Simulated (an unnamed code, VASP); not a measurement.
# Sc4PbF2 in VASP and in the unnamed code

```xyz
7
Lattice="6.9187 0.0000 0.0000 -3.4593 5.9917 0.0000 0.0000 0.0000 5.4439" Properties=species:S:1:pos:R:3 pbc="T T T"
Sc    3.4593    0.0000    0.0000
Sc   -1.7297    2.9959    0.0000
Sc    1.7297    2.9959    0.0000
Sc    0.0000    0.0000    2.7219
Pb    0.0000    0.0000    0.0000
F     0.0000    3.9945    0.0000
F     3.4593    1.9972    0.0000
```

Alike in both runs: functional PBE; k mesh 6 × 6 × 8; occupations gaussian, width 0.1 eV; no spin polarisation.

The unnamed code relaxed the structure, and its values are those at the end. VASP's run is a single point on that final structure, the one shown.

|  | VASP | unnamed code |
| --- | --- | --- |
| version | VASP 6.6.1 | unnamed code |
| potentials or method | VASP PAW PBE potentials, release 64 (Sc_sv, Pb_d, F) | scalar-relativistic, plane waves, PAW |
| plane-wave cutoff (eV) | 520 | 420 |
| valence electrons in the cell | 72 | 72 |

The unnamed code gave:

| Property | Result |
| --- | --- |
| gap on the k mesh at the Fermi level (eV) | none |
| pressure (GPa) | 0.0 |

Problem. Which values does VASP return?

Solution. gap on the k mesh at the Fermi level (eV): none; pressure (GPa): 0.1.

A gap of «none» marks a metal or a gap that the smearing closes.

Neither program's run includes spin-orbit coupling.

Cost of the runs:

|  | VASP | unnamed code |
| --- | --- | --- |
| wall time | not given | 36 s |
| run on | 1 core | 1 thread |
| processor | Intel Xeon Platinum 8559C (Emerald Rapids) | AMD EPYC 7B13 (Zen 3) |
| launch command | `mpirun -np 1 vasp_std > vasp.out` | `dft run input.yaml --threads 1 --pin off --max-ram 2560MiB --backend cpu --events-out ev --progress --plain --runs-dir out` |

Each time is that of a single run on a shared host, so it is rough. The unnamed code's time covers its whole relaxation, of 2 steps. The unnamed code was a development build.
